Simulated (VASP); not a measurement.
Mg3Cd2Te3:

```
CELL_PARAMETERS angstrom
4.36346 0.00000 0.00000
0.00000 4.36346 0.00000
0.00000 0.00000 9.85783
ATOMIC_POSITIONS crystal
Mg 0.00000 0.50000 0.75254
Mg 0.50000 0.00000 0.24746
Mg 0.50000 0.50000 0.00000
Cd 0.50000 0.00000 0.74962
Cd 0.00000 0.50000 0.25038
Te 0.00000 0.00000 0.50000
Te 0.00000 0.00000 0.00000
Te 0.50000 0.50000 0.50000
```

The cell was generated, and may not be a known phase.

```yaml
Program: VASP 6.6.1
Task: relaxation of cell and atoms
Functional: PBE
Potentials_or_basis: VASP PAW PBE potentials, release 64 (Mg, Cd, Te)
Cutoff: 600 eV
k_mesh: 4 × 4 × 2
Occupations: gaussian, width 0.2 eV
Spin: no spin polarisation
```

At the start: pressure 5.6 GPa; volume 23.46 Å³/atom.

Where does the relaxation end?

Over 10 steps the energy falls by 64.1 meV/atom and the volume is 25.94 Å³/atom (+10.5 %); space group P-4m2 (No. 115, to 0.1 Å) before and after.

Step by step:
| step | energy change (eV) | largest force (eV/Å) | pressure (GPa) | volume (Å³) |
| --- | --- | --- | --- | --- |
| 1 | 0.0000 | 0.3668 | 5.63 | 187.69 |
| 2 | -0.3776 | 0.2174 | -0.45 | 210.96 |
| 3 | -0.3784 | 0.2220 | -0.22 | 209.79 |
| 4 | -0.4020 | 0.2109 | -0.21 | 209.36 |
| 5 | -0.4619 | 0.1984 | -0.13 | 207.93 |
| 6 | -0.4911 | 0.1065 | 0.56 | 204.49 |
| 7 | -0.4959 | 0.1368 | -0.61 | 211.12 |
| 8 | -0.4996 | 0.1223 | -0.17 | 208.42 |
| 9 | -0.5059 | 0.0999 | -0.07 | 208.11 |
| 10 | -0.5130 | 0.0510 | 0.17 | 207.48 |

Final structure:
```xyz
8
Lattice="4.7498 0.0000 0.0000 0.0000 4.7498 0.0000 0.0000 0.0000 9.1967" Properties=species:S:1:pos:R:3 pbc="T T T"
Mg    0.0000    2.3749    6.7634
Mg    2.3749    4.7498    2.4333
Mg    2.3749    2.3749    0.0000
Cd    2.3749    4.7498    7.0756
Cd    0.0000    2.3749    2.1211
Te    0.0000    4.7498    4.5984
Te    0.0000    0.0000    0.0000
Te    2.3749    2.3749    4.5984
```

Caveat: the relaxation stopped at a loose force limit of 0.08 eV/Å, so its end isn't a converged minimum.

Timing: the PBE cell relaxation behind this (8 atoms in its input) needed 5.3 min of wall time on one MPI rank of AMD EPYC 9R45 (Zen 5). Command: `mpirun -np 1 vasp_std > vasp.out`. The host was shared with other jobs.
